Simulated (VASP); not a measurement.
# Hf3Si2N (R-3m) in VASP: a series of runs

Hf3Si2N is run at these levels: PBE; tasks: single point.

All numbers are computed with VASP 6.6.1; they aren't measurements. Logs are shortened: lines on timing, memory, paths and dates and some standing lists are left out, and cuts for length are marked.

### Step 1. The cell of the first run

It takes space group R-3m (No. 166, trigonal). Conventional cell: a = 5.978 Å, b = 5.978 Å, c = 9.393 Å, α = 90.00°, β = 90.00°, γ = 120.00°. Hf (site symmetry 2/m) has 2 N at 2.33 Å and 6 Si at 2.66 to 3.19 Å and 4 Hf at 2.99 Å within 3.2 Å. Within 2.9 Å of Si (site symmetry 3m) lie 1 Si at 2.22 Å and 3 Hf at 2.66 Å. Within 3.1 Å of N (site symmetry -3m) lie 6 Hf at 2.33 Å.

The cell was generated, and may not be a known phase.

### Step 2. Single point, PBE

File INCAR:

```
ALGO = Normal
EDIFF = 1E-7
ENCUT = 520
GGA = PE
ISIF = 2
ISMEAR = 0
LASPH = True
LCHARG = False
LREAL = False
LWAVE = False
NBANDS = 30
NELM = 100
PREC = Accurate
SIGMA = 0.1
```

File KPOINTS:

```
k-points
0
Gamma
  6 6 6
```

File POSCAR:

```
Hf3Si2N
1.0
    2.9888368232      1.7256057444      3.1310541526
   -2.9888368232      1.7256057444      3.1310541526
    0.0000000000     -3.4512114888      3.1310541526
Hf Si N
3 2 1
Direct
    0.0000000000      0.5000000000      0.0000000000
    0.5000000000      0.0000000000      0.0000000000
    0.0000000000      0.0000000000      0.5000000000
    0.6179504039      0.6179504039      0.6179504039
    0.3820495961      0.3820495961      0.3820495961
    0.0000000000      0.0000000000      0.0000000000
```

Potentials or basis: VASP PAW PBE potentials, release 64 (Hf_pv, Si, N).

On the command line:

```
cat potpaw_PBE.64/Hf_pv/POTCAR potpaw_PBE.64/Si/POTCAR potpaw_PBE.64/N/POTCAR > POTCAR
mpirun -np 1 vasp_std > vasp.out
```

OUTCAR:

```text
EDIFF = 1E-7
   ENCUT = 520
   GGA = PE
   ISIF = 2
   ISMEAR = 0
   LASPH = True
   LREAL = False
   NELM = 100
   PREC = Accurate

 ion  position               nearest neighbor table
   1  0.000  0.500  0.000-   6 2.33   6 2.33   4 2.66   5 2.66   3 2.99   3 2.99   2 2.99   2 2.99
                             4 3.19   5 3.19   5 3.19   4 3.19   2 3.58   2 3.58   3 3.58   3 3.58
   2  0.500  0.000  0.000-   6 2.33   6 2.33   4 2.66   5 2.66   3 2.99   3 2.99   1 2.99   1 2.99
                             5 3.19   4 3.19   5 3.19   4 3.19   1 3.58   1 3.58   3 3.58   3 3.58
   3  0.000  0.000  0.500-   6 2.33   6 2.33   4 2.66   5 2.66   2 2.99   1 2.99   1 2.99   2 2.99
                             4 3.19   5 3.19   4 3.19   5 3.19   1 3.58   1 3.58   2 3.58   2 3.58
   4  0.618  0.618  0.618-   5 2.22   3 2.66   1 2.66   2 2.66   2 3.19   1 3.19   1 3.19   2 3.19
                             3 3.19   3 3.19
   5  0.382  0.382  0.382-   4 2.22   3 2.66   1 2.66   2 2.66   1 3.19   2 3.19   1 3.19   2 3.19
                             3 3.19   3 3.19
   6  0.000  0.000  0.000-   3 2.33   3 2.33   1 2.33   2 2.33   1 2.33   2 2.33

  LATTYP: Found a trigonal (rhomboedric) cell.
 ALAT       =     4.6598670418
 COS(alpha) =     0.1772131247

  Lattice vectors:

 A1 = (   2.9888368232,   1.7256057444,   3.1310541526)
 A2 = (  -2.9888368232,   1.7256057444,   3.1310541526)
 A3 = (   0.0000000000,  -3.4512114888,   3.1310541526)

Analysis of symmetry for initial positions (statically):
=====================================================================
 Subroutine PRICEL returns:
 Original cell was already a primitive cell.

 Routine SETGRP: Setting up the symmetry group for a
 trigonal (rhombohedral) supercell.

 Subroutine GETGRP returns: Found 12 space group operations
 (whereof 12 operations were pure point group operations)
 out of a pool of 12 trial point group operations.

The static configuration has the point symmetry D_3d.

Analysis of symmetry for dynamics (positions and initial velocities):
=====================================================================
 Subroutine PRICEL returns:
 Original cell was already a primitive cell.

 Routine SETGRP: Setting up the symmetry group for a
 trigonal (rhombohedral) supercell.

 Subroutine GETGRP returns: Found 12 space group operations
 (whereof 12 operations were pure point group operations)
 out of a pool of 12 trial point group operations.

The dynamic configuration has the point symmetry D_3d.

 Subroutine INISYM returns: Found 12 space group operations
 (whereof 12 operations are pure point group operations),
 and found     1 'primitive' translations

----------------------------------------------------------------------------------------

                                     Primitive cell

  volume of cell :      96.8915

  direct lattice vectors                    reciprocal lattice vectors
     2.988836823  1.725605744  3.131054153     0.167289159  0.096584441  0.106460418
    -2.988836823  1.725605744  3.131054153    -0.167289159  0.096584441  0.106460418
     0.000000000 -3.451211489  3.131054153     0.000000000 -0.193168883  0.106460418

  length of vectors
     4.659867042  4.659867042  4.659867042     0.220563002  0.220563002  0.220563002

  position of ions in fractional coordinates (direct lattice)
     0.000000000  0.500000000  0.000000000
     0.500000000  0.000000000  0.000000000
     0.000000000  0.000000000  0.500000000
     0.617950404  0.617950404  0.617950404
     0.382049596  0.382049596  0.382049596
     0.000000000  0.000000000  0.000000000

  ion indices of the primitive-cell ions
   primitive index   ion index
                 1           1
                 2           2
                 3           3
                 4           4
                 5           5
                 6           6

----------------------------------------------------------------------------------------

 KPOINTS: k-points

Automatic generation of k-mesh.
 Grid dimensions read from file:
 generate k-points for:    6    6    6

 Generating k-lattice:

  Cartesian coordinates                     Fractional coordinates (reciprocal lattice)
     0.027881527  0.016097407  0.017743403     0.166666667  0.000000000  0.000000000
    -0.027881527  0.016097407  0.017743403     0.000000000  0.166666667  0.000000000
     0.000000000 -0.032194814  0.017743403     0.000000000  0.000000000  0.166666667

  Length of vectors
     0.036760500  0.036760500  0.036760500

  Shift w.r.t. Gamma in fractional coordinates (k-lattice)
     0.000000000  0.000000000  0.000000000

 Subroutine IBZKPT returns following result:
 ===========================================

 Found     32 irreducible k-points:

 Following reciprocal coordinates:
            Coordinates               Weight
  0.000000  0.000000  0.000000      1.000000
  0.166667 -0.000000 -0.000000      6.000000
  0.333333 -0.000000 -0.000000      6.000000
  0.500000 -0.000000  0.000000      3.000000
  0.166667  0.166667 -0.000000      6.000000
  0.333333  0.166667 -0.000000     12.000000
[... 16 lines left out ...]
  0.500000  0.500000  0.166667      6.000000
 -0.333333  0.500000  0.166667     12.000000
 [... further k-points ...]
   k-points           NKPTS =     32   k-points in BZ     NKDIM =     32   number of bands    NBANDS=     30
   number of dos      NEDOS =    301   number of ions     NIONS =      6
   total plane-waves  NPLWV =  46656
   dimension x,y,z NGX =    36 NGY =   36 NGZ =   36
   dimension x,y,z NGXF=    72 NGYF=   72 NGZF=   72
   ions per type =               3   2   1
   NGX,Y,Z   is equivalent  to a cutoff of  12.84, 12.84, 12.84 a.u.
   NGXF,Y,Z  is equivalent  to a cutoff of  25.69, 25.69, 25.69 a.u.
 SYSTEM =  unknown system
   PREC   = accura    normal or accurate (medium, high low for compatibility)
   ISTART =      0    job   : 0-new  1-cont  2-samecut
   ICHARG =      2    charge: 1-file 2-atom 10-const
   ISPIN  =      1    spin polarized calculation?
   LNONCOLLINEAR =      F non collinear calculations
   LSORBIT =      F    spin-orbit coupling
   LASPH  =      T    aspherical Exc in radial PAW
   ENCUT  =  520.0 eV  38.22 Ry    6.18 a.u.   8.66  8.66  8.66*2*pi/ulx,y,z
   NELM   =    100;   NELMIN=  2; NELMDL= -5     # of ELM steps
   EDIFF  = 0.1E-06   stopping-criterion for ELM
   LREAL  =      F    real-space projection
   EDIFFG = 0.1E-05   stopping-criterion for IOM
   NSW    =      0    number of steps for IOM
   IBRION =     -1    ionic relax: 0-MD 1-quasi-New 2-CG
   NFREE  =      0    steps in history (QN), initial steepest desc. (CG)
   ISIF   =      2    stress and relaxation
   ISYM   =      2    0-nonsym 1-usesym 2-fastsym
   POTIM  = 0.5000    time-step for ionic-motion
   TEBEG  =    0.0;   TEEND  =   0.0 temperature during run
   PSTRESS=    0.0 pullay stress
   NELECT =      43.0000    total number of electrons
   NUPDOWN=      -1.0000    fix difference up-down
   EMIN   =  10.00;   EMAX   =-10.00  energy-range for DOS
   EFERMI =   0.00;   METHOD = LEGACY
   ISMEAR =     0;   SIGMA  =   0.10  broadening in eV -4-tet -1-fermi 0-gaus
   EFERMI_NEDOS =   21; number of points for ismear=-14 and -15
   IALGO  =     38    algorithm
   IMIX   =      4    mixing-type and parameters
     AMIX     =   0.40;   BMIX     =  1.00
     AMIX_MAG =   1.60;   BMIX_MAG =  1.00
  volume/ion in A,a.u.               =      16.15       108.98
  Fermi-wavevector in a.u.,A,eV,Ry     =   1.248732  2.359761 21.215982  1.559331
  Thomas-Fermi vector in A             =   2.382805
   LORBIT       =      0    0 simple, 1 ext, 2 COOP (PROOUT), +10 PAW based schemes
   GGA     = PE    functional components
   LHFCALC =     F    Hartree Fock is set to
   AEXX    =    0.0000 exact exchange contribution
   IVDW    =     0    specifies the selected vdW correction
   LEPSILON=     F    determine dielectric tensor
   LRPA    =     F    only Hartree local field effects (RPA)
 non-spin polarized calculation
 Gauss-broadening in eV      SIGMA  =   0.10
  energy-cutoff  :      520.00
  volume of cell :       96.89
 maximum number of plane-waves:      2627
 NGX is ok and might be reduce to    36

 number of electron      42.9999999 magnetization

 Free energy of the ion-electron system (eV)
  ---------------------------------------------------
  ext. energy  EPLUGINS =         0.00000000
  ---------------------------------------------------
  free energy    TOTEN  =       -52.42916506 eV

  energy without entropy =      -52.41179547  energy(sigma->0) =      -52.42048027

 E-fermi :   7.0600     XC(G=0): -11.5545

 val. band max:        7.0452018944   @ k =   0.5000   0.1667   0.0000
 cond. band min:       7.0629728877   @ k =  -0.3333   0.3333   0.1667
 fundamental gap:      0.0177709934
 Fermi energy:         7.0600108988

 k-point     1 :       0.0000    0.0000    0.0000
  band No.  band energies     occupation
      1     -24.2725      2.00000
      2     -24.0069      2.00000
      3     -24.0069      2.00000
      4     -23.7127      2.00000
      5     -23.7127      2.00000
      6     -23.7042      2.00000
[... 22 lines left out ...]
     29      10.9122      0.00000
     30      11.7231      0.00000

 k-point     2 :       0.1667   -0.0000   -0.0000
  band No.  band energies     occupation
      1     -24.2266      2.00000
      2     -23.9980      2.00000
      3     -23.9754      2.00000
      4     -23.7153      2.00000
      5     -23.7140      2.00000
      6     -23.7065      2.00000
[... 22 lines left out ...]
     29      11.1728      0.00000
     30      11.2654      0.00000

 k-point     3 :       0.3333   -0.0000   -0.0000
  band No.  band energies     occupation
      1     -24.1291      2.00000
      2     -23.9453      2.00000
      3     -23.8896      2.00000
      4     -23.7222      2.00000
      5     -23.7183      2.00000
      6     -23.7096      2.00000
[... 682 lines left out ...]
     29      10.8879      0.00000
     30      11.1966      0.00000

 k-point    24 :      -0.3333    0.5000    0.1667
  band No.  band energies     occupation
      1     -24.0974      2.00000
      2     -23.9422      2.00000
      3     -23.8595      2.00000
      4     -23.7946      2.00000
      5     -23.7466      2.00000
      6     -23.6776      2.00000
[... 22 lines left out ...]
     29      10.7287      0.00000
     30      10.9457      0.00000

 [... further k-points ...]
[... 5 lines left out ...]
  --------------------------------------------------------------------------------------
  -------------------------------------------------------------------------------------
  Total       -0.4143094     -0.4143094     -0.4374952      0.0000000     -0.0000000      0.0000000
  in kB       -6.8509341     -6.8509341     -7.2343288      0.0000000     -0.0000000      0.0000000
  external PRESSURE =      -6.9787324 kB  Pullay stress =       0.0000000 kB

 VOLUME and BASIS-vectors are now :
 -----------------------------------------------------------------------------
  energy-cutoff  :      520.00
  volume of cell :       96.89
      direct lattice vectors                 reciprocal lattice vectors
     2.988836823  1.725605744  3.131054153     0.167289159  0.096584441  0.106460418
    -2.988836823  1.725605744  3.131054153    -0.167289159  0.096584441  0.106460418
     0.000000000 -3.451211489  3.131054153     0.000000000 -0.193168883  0.106460418

 POSITION                                       TOTAL-FORCE (eV/Angst)
 -----------------------------------------------------------------------------------
     -1.49442      0.86280      1.56553         0.000000      0.000000     -0.000000
      1.49442      0.86280      1.56553        -0.000000     -0.000000     -0.000000
      0.00000     -1.72561      1.56553        -0.000000      0.000000     -0.000000
      0.00000      0.00000      5.80451         0.000000     -0.000000     -0.021759
      0.00000      0.00000      3.58865         0.000000      0.000000      0.021759
      0.00000      0.00000      0.00000         0.000000     -0.000000     -0.000000
 -----------------------------------------------------------------------------------
    total drift:                               -0.000000     -0.000000     -0.000000

  FREE ENERGIE OF THE ION-ELECTRON SYSTEM (eV)
  ---------------------------------------------------
  free  energy   TOTEN  =       -52.4291650622 eV

  energy  without entropy=      -52.4117954684  energy(sigma->0) =      -52.42048027
```

Run time: 2.3 min. Hardware: 1 thread of Oxide Virtual Turin-like, shared host; peak memory 0.21 GiB.

Results:

- Free energy: -52.4292 eV
- Pressure: -0.7 GPa
- Largest force: 0.022 eV/Å
- Band gap on the k mesh: zero (an odd number of electrons rules out a gap without spin polarisation)

Forces in eV/Å, atoms in the order of the input:
```
Hf   0.000  0.000  0.000
Hf   0.000  0.000  0.000
Hf   0.000  0.000  0.000
Si   0.000  0.000 -0.022
Si   0.000  0.000  0.022
N    0.000  0.000  0.000
```

Caveat: spin-orbit coupling is left out, which moves the levels of the heavy elements; an odd number of electrons without spin polarisation forces a metal; a magnetic or distorted state may lie lower.

### Step 3. Single point, PBE

This run uses another cell than the first one, of 16.92 Å³/atom.

File INCAR:

```
ALGO = Normal ; EDIFF = 1E-6
ENCUT = 520 ; GGA = PE
ISIF = 2 ; ISMEAR = 0
LASPH = T ; LCHARG = F
LREAL = F ; LWAVE = F
NBANDS = 30 ; NELM = 80
PREC = Accurate ; SIGMA = 0.1
```

KPOINTS is that of step 2.

File POSCAR:

```
Hf3Si2N
1.0
    2.6984740200      1.5579647000      4.0238445400
   -2.6984740200      1.5579647000      4.0238445400
    0.0000000000     -3.1159294000      4.0238445400
Hf Si N
3 2 1
Direct
    0.0000000000      0.5000000000      0.0000000000
    0.5000000000      0.0000000000      0.0000000000
    0.0000000000      0.0000000000      0.5000000000
    0.6270700100      0.6270700100      0.6270700100
    0.3729299900      0.3729299900      0.3729299900
    0.0000000000      0.0000000000      0.0000000000
```

Potentials or basis: VASP PAW PBE potentials, release 64 (Hf_pv, Si, N).

On the command line:

```
cat potpaw_PBE.64/Hf_pv/POTCAR potpaw_PBE.64/Si/POTCAR potpaw_PBE.64/N/POTCAR > POTCAR
mpirun -np 1 vasp_std > vasp.out
```

Wall time 2.7 min (1 thread of Oxide Virtual Turin-like, shared host); peak memory 0.26 GiB.

The run converged. Its results:

| Item | Value |
| --- | --- |
| Free energy | -48.0670 eV |
| Pressure | -3.1 GPa |
| Largest force | 0.629 eV/Å |
| Band gap on the k mesh | zero (an odd number of electrons rules out a gap without spin polarisation) |

Forces in eV/Å, atoms in the order of the input:
```
Hf   0.000  0.000  0.000
Hf   0.000  0.000  0.000
Hf   0.000  0.000  0.000
Si   0.000  0.000 -0.629
Si   0.000  0.000  0.629
N    0.000  0.000  0.000
```

Stress tensor (GPa, compression positive):
```
  9.76   0.00   0.00
  0.00   9.76   0.00
  0.00   0.00 -28.97
```

Levels at points of the mesh, in eV from the Fermi level:
| k point | band 18 | band 19 | band 20 | band 21 | band 22 | band 23 | band 24 | band 25 |
| --- | --- | --- | --- | --- | --- | --- | --- | --- |
| (0.00, 0.00, 0.00) | -2.97 | -2.62 | -1.84 | -1.84 | 0.15 | 1.11 | 1.11 | 1.26 |
| (0.50, 0.00, 0.00) | -1.98 | -1.29 | -1.10 | -0.89 | 0.86 | 1.18 | 1.70 | 1.70 |
| (0.50, 0.50, 0.00) | -1.67 | -1.39 | -1.04 | -0.40 | -0.03 | 1.09 | 1.27 | 1.30 |
| (0.50, 0.50, 0.50) | -2.37 | -1.57 | -1.57 | -1.34 | 0.46 | 0.46 | 2.09 | 2.09 |

Caveat: the stress differs along the axes, from -29 to 10 GPa; spin-orbit coupling is left out, which moves the levels of the heavy elements; an odd number of electrons without spin polarisation forces a metal; a magnetic or distorted state may lie lower.

### Step 4. Single point, PBE

File INCAR:

```
SYSTEM = Hf3Si2N
PREC = Accurate
ENCUT = 520
EDIFF = 1E-6
ISMEAR = 0
SIGMA = 0.1
LREAL = .False.
LASPH = .True.
NELM = 80
ALGO = Fast
ISIF = 2
LWAVE = .False.
LCHARG = .False.
GGA = PE
NBANDS = 30
```

File KPOINTS:

```
Automatic mesh
0
Gamma
  12 12 12
  0 0 0
```

File POSCAR:

```
Hf3Si2N
1.0
    2.9895642676      1.7260257346      3.1312974632
   -2.9895642676      1.7260257346      3.1312974632
    0.0000000000     -3.4520514693      3.1312974632
Hf Si N
3 2 1
Direct
    0.0000000000      0.5000000000      0.0000000000
    0.5000000000      0.0000000000      0.0000000000
    0.0000000000      0.0000000000      0.5000000000
    0.6178995962      0.6178995962      0.6178995962
    0.3821004038      0.3821004038      0.3821004038
    0.0000000000      0.0000000000      0.0000000000
```

On the command line:

```
cat potpaw_PBE.64/Hf_pv/POTCAR potpaw_PBE.64/Si/POTCAR potpaw_PBE.64/N/POTCAR > POTCAR
mpirun -np 1 vasp_std > vasp.out
```

Wall time 14 min (1 thread of Oxide Virtual Turin-like, shared host); peak memory 0.53 GiB.

The run converged. Its results:

| Property | Result |
| --- | --- |
| Free energy | -52.4308 eV |
| Pressure | -0.7 GPa |
| Largest force | 0.027 eV/Å |
| Band gap on the k mesh | zero (an odd number of electrons rules out a gap without spin polarisation) |

Forces in eV/Å, atoms in the order of the input:
```
Hf   0.000  0.000  0.000
Hf   0.000  0.000  0.000
Hf   0.000  0.000  0.000
Si   0.000  0.000 -0.027
Si   0.000  0.000  0.027
N    0.000  0.000  0.000
```

Levels at points of the mesh, in eV from the Fermi level:
| k point | band 18 | band 19 | band 20 | band 21 | band 22 | band 23 | band 24 | band 25 |
| --- | --- | --- | --- | --- | --- | --- | --- | --- |
| (0.00, 0.00, 0.00) | -2.92 | -1.83 | -1.83 | -1.83 | -0.98 | -0.98 | 0.92 | 2.49 |
| (0.50, 0.00, 0.00) | -2.93 | -2.29 | -2.01 | -0.14 | 0.56 | 0.81 | 1.01 | 1.23 |
| (0.50, 0.50, 0.00) | -3.48 | -1.80 | -1.42 | -0.27 | 0.76 | 1.17 | 1.44 | 1.62 |
| (0.50, 0.50, 0.50) | -3.61 | -1.25 | -1.25 | -0.17 | -0.17 | 1.18 | 2.17 | 2.17 |

Caveat: spin-orbit coupling is left out, which moves the levels of the heavy elements; an odd number of electrons without spin polarisation forces a metal; a magnetic or distorted state may lie lower.

### Step 5. Overview

| cell | k mesh | gap on the mesh (eV) | pressure (GPa) | largest force (eV/Å) |
| --- | --- | --- | --- | --- |
| a = 4.660 Å, angles 79.8°, 6 atoms, atomic positions A | 6 × 6 × 6 | none | -0.7 | 0.02 |
| a = 5.089 Å, angles 64.0°, 6 atoms, atomic positions B | 6 × 6 × 6 | none | -3.1 | 0.63 |
| a = 4.661 Å, angles 79.8°, 6 atoms, atomic positions A | 12 × 12 × 12 | none | -0.7 | 0.03 |

Alike in all rows: task single point; level PBE; potentials or basis VASP PAW PBE potentials, release 64 (Hf_pv, Si, N); no spin polarisation; cutoff (eV) 520; smearing gaussian 0.1 eV.

Caveats: spin-orbit coupling is left out, which moves the levels of the heavy elements; an odd number of electrons without spin polarisation forces a metal; a magnetic or distorted state may lie lower; the stress differs along the axes, from -29 to 10 GPa (at least some runs).

Absolute energies hang on the potentials; compare differences alone.

The gap in the log of VASP goes by the Fermi energy; the results here count the filled bands.